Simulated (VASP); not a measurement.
# Cs2LiYbF6 (Fm-3m) in VASP: single point with PBE

Aim: the single point of Cs2LiYbF6 with PBE.

Program: VASP 6.6.1. These are calculated values, not measurements. Logs are shortened: lines on timing, memory, paths and dates and some standing lists are left out, and cuts for length are marked.

## 1. The cell of the first run

It takes space group Fm-3m (No. 225, cubic). Conventional cell: a = 8.807 Å, b = 8.807 Å, c = 8.807 Å, α = 90.00°, β = 90.00°, γ = 90.00°. Within 2.5 Å of F (site symmetry 4mm) lie 1 Yb at 1.89 Å. Within 3.3 Å of Li (site symmetry m-3m) lie 6 F at 2.51 Å. Yb (site symmetry m-3m) has 6 F at 1.89 Å within 2.5 Å. Cs (site symmetry -43m) has 12 F at 3.13 Å and 4 Li at 3.81 Å and 4 Yb at 3.81 Å within 4.1 Å.

## 2. Single point, PBE

INCAR reads:

```
SYSTEM = Cs2LiYbF6
ALGO     = Normal         ! electronic algorithm
EDIFF    = 1E-6           ! SCF threshold, eV
ENCUT    = 520            ! plane-wave cutoff, eV
GGA      = PE             ! functional
ISIF     = 2              ! what is computed and relaxed
ISMEAR   = 1              ! smearing method
LASPH    = .TRUE.         ! aspherical terms in the spheres
LCHARG   = .TRUE.         ! write CHGCAR
LELF     = .TRUE.         ! ELF
LREAL    = .FALSE.        ! projectors in reciprocal space
LVHAR    = .TRUE.       
LWAVE    = .FALSE.        ! write WAVECAR
NBANDS   = 54             ! bands
NELM     = 60             ! most SCF steps
PREC     = Accurate       ! precision mode
SIGMA    = 0.0483         ! smearing width, eV
```

KPOINTS reads:

```
k-points
0
G
  5 5 5
  0 0 0
```

POSCAR reads:

```
Cs2LiYbF6
1.0
    0.0000000000      4.4033604300      4.4033604300
    4.4033604300      0.0000000000      4.4033604300
    4.4033604300      4.4033604300      0.0000000000
F Li Yb Cs
6 1 1 2
Direct
    0.7850000000      0.2150000000      0.2150000000
    0.2150000000      0.7850000000      0.2150000000
    0.2150000000      0.7850000000      0.7850000000
    0.7850000000      0.2150000000      0.7850000000
    0.2150000000      0.2150000000      0.7850000000
    0.7850000000      0.7850000000      0.2150000000
    0.5000000000      0.5000000000      0.5000000000
    0.0000000000      0.0000000000      0.0000000000
    0.2500000000      0.2500000000      0.2500000000
    0.7500000000      0.7500000000      0.7500000000
```

Potentials or basis: VASP PAW PBE potentials, release 64 (F, Li_sv, Yb, Cs_sv).

On the command line:

```bash
$ cat potpaw_PBE.64/F/POTCAR potpaw_PBE.64/Li_sv/POTCAR potpaw_PBE.64/Yb/POTCAR potpaw_PBE.64/Cs_sv/POTCAR > POTCAR
$ mpirun -np 1 vasp_std > vasp.out
```

OUTCAR:

```text
SYSTEM = Cs2LiYbF6
   EDIFF = 1E-6
   ENCUT = 520
   GGA = PE
   ISIF = 2
   ISMEAR = 1
   LASPH = .TRUE.
   LREAL = .FALSE.
   NELM = 60
   PREC = Accurate

 ion  position               nearest neighbor table
   1  0.785  0.215  0.215-   8 1.89
   2  0.215  0.785  0.215-   8 1.89
   3  0.215  0.785  0.785-   8 1.89
   4  0.785  0.215  0.785-   8 1.89
   5  0.215  0.215  0.785-   8 1.89
   6  0.785  0.785  0.215-   8 1.89
   7  0.500  0.500  0.500-
   8  0.000  0.000  0.000-   1 1.89   2 1.89   3 1.89   4 1.89   5 1.89   6 1.89
   9  0.250  0.250  0.250-
  10  0.750  0.750  0.750-

  LATTYP: Found a face centered cubic cell.
 ALAT       =     8.8067208600

  Lattice vectors:

 A1 = (   0.0000000000,   4.4033604300,   4.4033604300)
 A2 = (   4.4033604300,   0.0000000000,   4.4033604300)
 A3 = (   4.4033604300,   4.4033604300,   0.0000000000)

Analysis of symmetry for initial positions (statically):
=====================================================================
 Subroutine PRICEL returns:
 Original cell was already a primitive cell.

 Routine SETGRP: Setting up the symmetry group for a
 face centered cubic supercell.

 Subroutine GETGRP returns: Found 48 space group operations
 (whereof 48 operations were pure point group operations)
 out of a pool of 48 trial point group operations.

The static configuration has the point symmetry O_h .

Analysis of symmetry for dynamics (positions and initial velocities):
=====================================================================
 Subroutine PRICEL returns:
 Original cell was already a primitive cell.

 Routine SETGRP: Setting up the symmetry group for a
 face centered cubic supercell.

 Subroutine GETGRP returns: Found 48 space group operations
 (whereof 48 operations were pure point group operations)
 out of a pool of 48 trial point group operations.

The dynamic configuration has the point symmetry O_h .

 Subroutine INISYM returns: Found 48 space group operations
 (whereof 48 operations are pure point group operations),
 and found     1 'primitive' translations

----------------------------------------------------------------------------------------

                                     Primitive cell

  volume of cell :     170.7586

  direct lattice vectors                    reciprocal lattice vectors
     0.000000000  4.403360430  4.403360430    -0.113549642  0.113549642  0.113549642
     4.403360430  0.000000000  4.403360430     0.113549642 -0.113549642  0.113549642
     4.403360430  4.403360430  0.000000000     0.113549642  0.113549642 -0.113549642

  length of vectors
     6.227292040  6.227292040  6.227292040     0.196673749  0.196673749  0.196673749

  position of ions in fractional coordinates (direct lattice)
     0.785000000  0.215000000  0.215000000
     0.215000000  0.785000000  0.215000000
     0.215000000  0.785000000  0.785000000
     0.785000000  0.215000000  0.785000000
     0.215000000  0.215000000  0.785000000
     0.785000000  0.785000000  0.215000000
     0.500000000  0.500000000  0.500000000
     0.000000000  0.000000000  0.000000000
     0.250000000  0.250000000  0.250000000
     0.750000000  0.750000000  0.750000000

  ion indices of the primitive-cell ions
   primitive index   ion index
                 1           1
                 2           2
                 3           3
                 4           4
                 5           5
                 6           6
                 7           7
                 8           8
                 9           9
                10          10

----------------------------------------------------------------------------------------

 KPOINTS: k-points

Automatic generation of k-mesh.
 Grid dimensions read from file:
 generate k-points for:    5    5    5

 Generating k-lattice:

  Cartesian coordinates                     Fractional coordinates (reciprocal lattice)
    -0.022709928  0.022709928  0.022709928     0.200000000  0.000000000  0.000000000
     0.022709928 -0.022709928  0.022709928     0.000000000  0.200000000  0.000000000
     0.022709928  0.022709928 -0.022709928     0.000000000  0.000000000  0.200000000

  Length of vectors
     0.039334750  0.039334750  0.039334750

  Shift w.r.t. Gamma in fractional coordinates (k-lattice)
     0.000000000  0.000000000  0.000000000

 Subroutine IBZKPT returns following result:
 ===========================================

 Found     10 irreducible k-points:

 Following reciprocal coordinates:
            Coordinates               Weight
  0.000000  0.000000  0.000000      1.000000
  0.200000  0.000000  0.000000      8.000000
  0.400000  0.000000  0.000000      8.000000
  0.200000  0.200000  0.000000      6.000000
  0.400000  0.200000  0.000000     24.000000
 -0.400000  0.200000  0.000000     24.000000
 -0.200000  0.200000  0.000000     12.000000
  0.400000  0.400000  0.000000      6.000000
 -0.400000  0.400000  0.000000     12.000000
 -0.400000  0.400000  0.200000     24.000000
   k-points           NKPTS =     10   k-points in BZ     NKDIM =     10   number of bands    NBANDS=     54
   number of dos      NEDOS =    301   number of ions     NIONS =     10
   total plane-waves  NPLWV = 110592
   dimension x,y,z NGX =    48 NGY =   48 NGZ =   48
   dimension x,y,z NGXF=    96 NGYF=   96 NGZF=   96
   ions per type =               6   1   1   2
   NGX,Y,Z   is equivalent  to a cutoff of  12.81, 12.81, 12.81 a.u.
   NGXF,Y,Z  is equivalent  to a cutoff of  25.63, 25.63, 25.63 a.u.
 SYSTEM =  Cs2LiYbF6
   PREC   = accura    normal or accurate (medium, high low for compatibility)
   ISTART =      0    job   : 0-new  1-cont  2-samecut
   ICHARG =      2    charge: 1-file 2-atom 10-const
   ISPIN  =      1    spin polarized calculation?
   LNONCOLLINEAR =      F non collinear calculations
   LSORBIT =      F    spin-orbit coupling
   LASPH  =      T    aspherical Exc in radial PAW
   ENCUT  =  520.0 eV  38.22 Ry    6.18 a.u.  11.58 11.58 11.58*2*pi/ulx,y,z
   NELM   =     60;   NELMIN=  2; NELMDL= -5     # of ELM steps
   EDIFF  = 0.1E-05   stopping-criterion for ELM
   LREAL  =      F    real-space projection
   EDIFFG = 0.1E-04   stopping-criterion for IOM
   NSW    =      0    number of steps for IOM
   IBRION =     -1    ionic relax: 0-MD 1-quasi-New 2-CG
   NFREE  =      0    steps in history (QN), initial steepest desc. (CG)
   ISIF   =      2    stress and relaxation
   ISYM   =      2    0-nonsym 1-usesym 2-fastsym
   POTIM  = 0.5000    time-step for ionic-motion
   TEBEG  =    0.0;   TEEND  =   0.0 temperature during run
   PSTRESS=    0.0 pullay stress
   NELECT =      87.0000    total number of electrons
   NUPDOWN=      -1.0000    fix difference up-down
   EMIN   =  10.00;   EMAX   =-10.00  energy-range for DOS
   EFERMI =   0.00;   METHOD = LEGACY
   ISMEAR =     1;   SIGMA  =   0.05  broadening in eV -4-tet -1-fermi 0-gaus
   EFERMI_NEDOS =   21; number of points for ismear=-14 and -15
   IALGO  =     38    algorithm
   IMIX   =      4    mixing-type and parameters
     AMIX     =   0.40;   BMIX     =  1.00
     AMIX_MAG =   1.60;   BMIX_MAG =  1.00
  volume/ion in A,a.u.               =      17.08       115.23
  Fermi-wavevector in a.u.,A,eV,Ry     =   1.307536  2.470885 23.261209  1.709651
  Thomas-Fermi vector in A             =   2.438264
   LORBIT       =      0    0 simple, 1 ext, 2 COOP (PROOUT), +10 PAW based schemes
   GGA     = PE    functional components
   LHFCALC =     F    Hartree Fock is set to
   AEXX    =    0.0000 exact exchange contribution
   IVDW    =     0    specifies the selected vdW correction
   LEPSILON=     F    determine dielectric tensor
   LRPA    =     F    only Hartree local field effects (RPA)
 non-spin polarized calculation
 Methfessel and Paxton  Order N= 1 SIGMA  =   0.05
  energy-cutoff  :      520.00
  volume of cell :      170.76
 maximum number of plane-waves:      4645
 NGX is ok and might be reduce to    48
   NGX = 23   NGY = 23   NGZ = 23

 number of electron      87.0000001 magnetization

 Free energy of the ion-electron system (eV)
  ---------------------------------------------------
  ext. energy  EPLUGINS =         0.00000000
  ---------------------------------------------------
  free energy    TOTEN  =       -44.11078923 eV

  energy without entropy =      -44.09878710  energy(sigma->0) =      -44.10678852

 E-fermi :   1.8087     XC(G=0):  -9.2231

 val. band max:        1.8061967111   @ k =  -0.4000   0.2000   0.0000
 cond. band min:       1.8100625549   @ k =   0.4000   0.0000   0.0000
 fundamental gap:      0.0038658438
 Fermi energy:         1.8086644609

 k-point     1 :       0.0000    0.0000    0.0000
  band No.  band energies     occupation
      1     -48.6885      2.00000
      2     -45.3948      2.00000
      3     -23.9174      2.00000
      4     -23.9174      2.00000
      5     -23.9174      2.00000
      6     -21.7427      2.00000
[... 46 lines left out ...]
     53       8.5116      0.00000
     54      10.0708      0.00000

 k-point     2 :       0.2000    0.0000    0.0000
  band No.  band energies     occupation
      1     -48.6885      2.00000
      2     -45.3948      2.00000
      3     -23.9236      2.00000
      4     -23.9164      2.00000
      5     -23.9164      2.00000
      6     -21.7149      2.00000
[... 46 lines left out ...]
     53       8.7284      0.00000
     54      10.3351      0.00000

 k-point     3 :       0.4000    0.0000    0.0000
  band No.  band energies     occupation
      1     -48.6885      2.00000
      2     -45.3948      2.00000
      3     -23.9334      2.00000
      4     -23.9147      2.00000
      5     -23.9147      2.00000
      6     -21.6696      2.00000
[... 46 lines left out ...]
     53       8.9020      0.00000
     54       9.1024      0.00000

 k-point     4 :       0.2000    0.2000    0.0000
  band No.  band energies     occupation
      1     -48.6885      2.00000
      2     -45.3948      2.00000
      3     -23.9211      2.00000
      4     -23.9183      2.00000
      5     -23.9183      2.00000
      6     -21.7062      2.00000
[... 46 lines left out ...]
     53       8.7762      0.00000
     54       9.5635      0.00000

 k-point     5 :       0.4000    0.2000    0.0000
  band No.  band energies     occupation
      1     -48.6885      2.00000
      2     -45.3948      2.00000
      3     -23.9286      2.00000
      4     -23.9177      2.00000
      5     -23.9176      2.00000
      6     -21.6675      2.00000
[... 46 lines left out ...]
     53       9.0049      0.00000
     54       9.2504      0.00000

 k-point     6 :      -0.4000    0.2000    0.0000
  band No.  band energies     occupation
      1     -48.6885      2.00000
      2     -45.3948      2.00000
      3     -23.9314      2.00000
      4     -23.9194      2.00000
      5     -23.9152      2.00000
      6     -21.6508      2.00000
[... 46 lines left out ...]
     53       8.9871      0.00000
     54       9.0533      0.00000

 k-point     7 :      -0.2000    0.2000    0.0000
  band No.  band energies     occupation
      1     -48.6885      2.00000
      2     -45.3948      2.00000
      3     -23.9270      2.00000
      4     -23.9200      2.00000
      5     -23.9144      2.00000
      6     -21.6813      2.00000
[... 46 lines left out ...]
     53       9.2149      0.00000
     54       9.3151      0.00000

 k-point     8 :       0.4000    0.4000    0.0000
  band No.  band energies     occupation
      1     -48.6885      2.00000
      2     -45.3948      2.00000
      3     -23.9274      2.00000
      4     -23.9200      2.00000
      5     -23.9200      2.00000
      6     -21.6608      2.00000
[... 46 lines left out ...]
     53       9.1575      0.00000
     54       9.4202      0.00000

 k-point     9 :      -0.4000    0.4000    0.0000
  band No.  band energies     occupation
      1     -48.6885      2.00000
      2     -45.3948      2.00000
      3     -23.9269      2.00000
      4     -23.9232      2.00000
      5     -23.9185      2.00000
      6     -21.6532      2.00000
[... 46 lines left out ...]
     53       9.0531      0.00000
     54       9.4960      0.00000

 k-point    10 :      -0.4000    0.4000    0.2000
  band No.  band energies     occupation
      1     -48.6885      2.00000
      2     -45.3948      2.00000
      3     -23.9271      2.00000
      4     -23.9226      2.00000
      5     -23.9179      2.00000
      6     -21.6466      2.00000
[... 46 lines left out ...]
     53       9.0986      0.00000
     54       9.2902      0.00000

------------------------ aborting loop because EDIFF is reached ----------------------------------------

  FORCE on cell =-STRESS in cart. coord.  units (eV):
  Direction    XX          YY          ZZ          XY          YZ          ZX
  --------------------------------------------------------------------------------------
  -------------------------------------------------------------------------------------
  Total       25.3192015     25.3192015     25.3192015      0.0000000      0.0000000     -0.0000000
  in kB      237.5624989    237.5624989    237.5624989      0.0000000      0.0000000     -0.0000000
  external PRESSURE =     237.5624989 kB  Pullay stress =       0.0000000 kB

 VOLUME and BASIS-vectors are now :
 -----------------------------------------------------------------------------
  energy-cutoff  :      520.00
  volume of cell :      170.76
      direct lattice vectors                 reciprocal lattice vectors
     0.000000000  4.403360430  4.403360430    -0.113549642  0.113549642  0.113549642
     4.403360430  0.000000000  4.403360430     0.113549642 -0.113549642  0.113549642
     4.403360430  4.403360430  0.000000000     0.113549642  0.113549642 -0.113549642

 POSITION                                       TOTAL-FORCE (eV/Angst)
 -----------------------------------------------------------------------------------
      1.89344      4.40336      4.40336         7.101841     -0.000000      0.000000
      4.40336      1.89344      4.40336        -0.000000      7.101841      0.000000
      6.91328      4.40336      4.40336        -7.101841     -0.000000      0.000000
      4.40336      6.91328      4.40336        -0.000000     -7.101841      0.000000
      4.40336      4.40336      1.89344        -0.000000     -0.000000      7.101841
      4.40336      4.40336      6.91328        -0.000000     -0.000000     -7.101841
      4.40336      4.40336      4.40336        -0.000000     -0.000000      0.000000
      0.00000      0.00000      0.00000        -0.000000     -0.000000      0.000000
      2.20168      2.20168      2.20168        -0.000000     -0.000000      0.000000
      6.60504      6.60504      6.60504        -0.000000     -0.000000      0.000000
 -----------------------------------------------------------------------------------
    total drift:                                0.000000      0.000000     -0.000000

  FREE ENERGIE OF THE ION-ELECTRON SYSTEM (eV)
  ---------------------------------------------------
  free  energy   TOTEN  =       -44.1107892345 eV

  energy  without entropy=      -44.0987871041  energy(sigma->0) =      -44.10678852
```

It took 2.3 min on 1 thread of AMD EPYC 9R45 (Zen 5), shared host; peak memory 0.35 GiB.

Results:

```yaml
Free_energy: -44.1108 eV
Largest_force: 7.102 eV/Å
```

Forces in eV/Å, atoms in the order of the input:
```
F    7.102  0.000  0.000
F    0.000  7.102  0.000
F   -7.102  0.000  0.000
F    0.000 -7.102  0.000
F    0.000  0.000  7.102
F    0.000  0.000 -7.102
Li   0.000  0.000  0.000
Yb   0.000  0.000  0.000
Cs   0.000  0.000  0.000
Cs   0.000  0.000  0.000
```

Caveat: the cutoff is under 1.25 times the usual one of these potentials, so pressure, stress and relaxed cells hold a basis-set (Pulay) error; spin-orbit coupling is left out, which moves the levels of the heavy elements; an odd number of electrons without spin polarisation forces a metal; a magnetic or distorted state may lie lower; without U or exact exchange the f levels are misplaced, which can close gaps and shift moments and volumes.
